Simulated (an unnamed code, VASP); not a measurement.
In in VASP and in the unnamed code

```
In
1.0
    -1.84410    1.84410    1.84410
     1.84410   -1.84410    1.84410
     1.84410    1.84410   -1.84410
In
1
Direct
  0.00000 0.00000 0.00000
```

Alike in both runs: task single point; functional PBE0; k mesh 6 × 6 × 6; occupations fermi-dirac, width 0.05 eV; no spin polarisation.

|  | VASP | unnamed code |
| --- | --- | --- |
| version | VASP 6.6.1 | unnamed code |
| potentials or method | VASP PAW PBE potentials, release 64 (In_d) | unnamed-code PAW |
| plane-wave cutoff (eV) | 520 | 420 |
| valence electrons in the cell | 13 | 13 |

VASP gave:

| Item | Value |
| --- | --- |
| gap on the k mesh at the Fermi level (eV) | none |
| pressure (GPa) | 2.2 |

Problem. Estimate the unnamed code's values.

Solution. gap on the k mesh at the Fermi level (eV): none; pressure (GPa): 2.4.

A gap of «none» marks a metal or a gap that the smearing closes.

The k mesh is coarse, so the values compare programs but aren't converged.

Run times:

|  | VASP | unnamed code |
| --- | --- | --- |
| wall time | not given | 11 s |
| run on | 1 core | 2 threads |
| processor | Intel Xeon Platinum 8488C (Sapphire Rapids) | AMD EPYC 7R13 (Zen 3) |
| GPUs | none | 1 NVIDIA H100 GPU |
| launch command | `mpirun -np 1 vasp_std > vasp.out` | not recorded |

Each time is that of a single run on a shared host, so it is rough. A run may also have computed things that aren't shown. The unnamed code was a development build. These times show the scale of the cost.
